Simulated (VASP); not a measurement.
A run of VASP 6.6.1 is set up as follows.

Contents of INCAR:

```
SYSTEM = GeSO
ALGO = Normal
DIPOL = 0.5 0.5 0.314
EDIFF = 1E-6
ENCUT = 520
GGA = PE
IDIPOL = 3
ISIF = 2
ISMEAR = -1
LASPH = .TRUE.
LCHARG = .FALSE.
LDIPOL = .TRUE.
LREAL = .FALSE.
LWAVE = .FALSE.
NBANDS = 20
NELM = 60
PREC = Accurate
SIGMA = 0.02
```

The input KPOINTS:

```
k-points
0
G
  12 12 1
  0 0 0
```

POSCAR

```
GeSO
1.0
    3.1581354640      0.0000000000      0.0000000000
   -1.5790677320      2.7350255404      0.0000000000
    0.0000000000      0.0000000000     28.6526853976
Ge O S
1 1 1
Direct
    0.0000000000      0.0000000000      0.3200238476
    0.3333333333      0.6666666667      0.3516694159
    0.6666666667      0.3333333333      0.2706267887
```

Potentials or basis: VASP PAW PBE potentials, release 64 (Ge_d, O, S).

Run with:

```sh
$ cat potpaw_PBE.64/Ge_d/POTCAR potpaw_PBE.64/O/POTCAR potpaw_PBE.64/S/POTCAR > POTCAR
$ mpirun -np 1 vasp_std > vasp.out
```

Question: Estimate the largest force.

Answer: 0.457 eV/Å.

Question: What does it give for the band gap on the k mesh?

Answer: 0.66 eV.

Forces in eV/Å, atoms in the order of the input:
```
Ge   0.000  0.000 -0.014
O    0.000  0.000  0.457
S    0.000  0.000 -0.443
```

Caveat: semilocal functionals underestimate gaps, and a narrow one can read as zero.

Time and hardware: the PBE single point behind this (3 atoms in its input) took 2.8 min (wall time) on one MPI rank of Intel Xeon Platinum 8259CL (Skylake/Cascade Lake). The host was shared with other jobs, which can slow a run.
